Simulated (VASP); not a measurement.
Here is a VASP 6.6.1 calculation.

File INCAR:

```
SYSTEM = Hf2Pd2Se2Br2O3
ALGO = Normal
EDIFF = 1E-6
ENCUT = 520
GGA = PS
ISIF = 2
ISMEAR = -1
LASPH = .True.
LCHARG = .True.
LELF = .True.
LREAL = .False.
LVHAR = .True.
LWAVE = .False.
NBANDS = 53
NELM = 60
PREC = Accurate
SIGMA = 0.05
```

The input KPOINTS:

```
k-points
0
Gamma
  8 8 2
  0 0 0
```

The input POSCAR:

```
Hf2Pd2Se2Br2O3
1.0
    7.5866600000     -1.7097100000     -1.1757600000
    7.5866600000      1.7097100000     -1.1757600000
   -2.0244600000      0.0000000000     13.0515500000
Hf Pd Se Br O
2 2 2 2 3
Direct
    0.9451400000      0.9451400000      0.0614400000
    0.6062800000      0.6062800000      0.2830900000
    0.1792000000      0.1792000000      0.5096400000
    0.3228600000      0.3228600000      0.7430700000
    0.9223200000      0.9223200000      0.8456600000
    0.7899100000      0.7899100000      0.5880000000
    0.5864500000      0.5864500000      0.0452000000
    0.2460400000      0.2460400000      0.2865100000
    0.5970100000      0.5970100000      0.4212700000
    0.3855400000      0.3855400000      0.0730200000
    0.0309400000      0.0309400000      0.2216900000
```

Potentials or basis: VASP PAW PBE potentials, release 64 (Hf_pv, Pd, Se, Br, O).

Launch:

```bash
$ cat potpaw_PBE.64/Hf_pv/POTCAR potpaw_PBE.64/Pd/POTCAR potpaw_PBE.64/Se/POTCAR potpaw_PBE.64/Br/POTCAR potpaw_PBE.64/O/POTCAR > POTCAR
$ mpirun -np 1 vasp_std > vasp.out
```

Question: Estimate the band gap on the k mesh.

Answer: 0.80 eV (least direct gap 0.85 eV).

Question: What does it give for the largest force?

Answer: 0.472 eV/Å.

Question: What does it give for the pressure?

Answer: -2.8 GPa.

Stress tensor (GPa, compression positive):
```
-2.00  0.00 -0.75
 0.00 -3.72  0.00
-0.75  0.00 -2.63
```

Caveat: the PAW data sets were made with another functional, which shifts forces and pressure a little; spin-orbit coupling is left out, which moves the levels of the heavy elements. A k mesh can miss the band edges.

The PBEsol single point behind this (11 atoms in its input) took 58 min of wall time on one MPI rank of virtual AMD Turin. The host was shared with other jobs.
